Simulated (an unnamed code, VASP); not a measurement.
**Two plane-wave programs on Pb**

The input POSCAR:

```
Pb
1.0
   -1.9930965313      1.9930965313      1.9930965313
    1.9930965313     -1.9930965313      1.9930965313
    1.9930965313      1.9930965313     -1.9930965313
Pb
1
Direct
    0.0000000000      0.0000000000      0.0000000000
```

INCAR.step1

```
PREC = Accurate ; ENCUT = 400
EDIFF = 1E-5 ; ISMEAR = 0
SIGMA = 0.05 ; LREAL = False
LASPH = True ; NELM = 120
ALGO = Normal ; ISIF = 2
LWAVE = True ; LCHARG = False
GGA = PE ; NBANDS = 13
GGA_COMPAT = False
```

The input INCAR.step2:

```
PREC = Accurate ; ENCUT = 400
EDIFF = 1E-6 ; ISMEAR = 0
SIGMA = 0.05 ; LREAL = False
LASPH = True ; NELM = 120
ALGO = Normal ; ISIF = 2
LWAVE = False ; LCHARG = False
GGA = PE ; LHFCALC = True
HFSCREEN = 0.2079 ; PRECFOCK = Normal
ISTART = 1 ; NBANDS = 13
GGA_COMPAT = False
```

File KPOINTS:

```
Automatic mesh
0
Gamma
  8 8 8
```

Input for the unnamed code:

```yaml
crystal:
  lattice:
    - [-1.9930965313, 1.9930965313, 1.9930965313]
    - [1.9930965313, -1.9930965313, 1.9930965313]
    - [1.9930965313, 1.9930965313, -1.9930965313]
  atoms:
    - { symbol: Pb, position: [0.0, 0.0, 0.0] }
basis:
  ecutwfc: 420
  ecutrho_ratio: 4
kpoints:
  mp_grid: { grid: [8, 8, 8] }
hamiltonian:
  xc: hse06
scf:
  occupations: { method: gaussian, width: 0.05 }
output:
  forces: true
  stress: true
  eigenvalues: true
```

Alike in both runs: task single point; functional HSE06; k mesh 8 × 8 × 8; occupations gaussian, width 0.05 eV; no spin polarisation.

|  | VASP | unnamed code |
| --- | --- | --- |
| version | VASP 6.6.1 | unnamed code |
| potentials or method | VASP PAW PBE potentials, release 64 (Pb_d) | scalar-relativistic, plane waves, PAW |
| plane-wave cutoff (eV) | 400 | 420 |
| valence electrons in the cell | 14 | 14 |

|  | VASP | unnamed code | unnamed code less VASP |
| --- | --- | --- | --- |
| gap on the k mesh at the Fermi level (eV) | none | none | - |
| pressure (GPa) | -1.0 | -0.9 | +0.07 |

A gap of «none» marks a metal or a gap that the smearing closes. The unnamed code's warnings: filled band counts differ across k points, stress exchange threshold loose, stress scf threshold loose.

Neither program's run includes spin-orbit coupling.
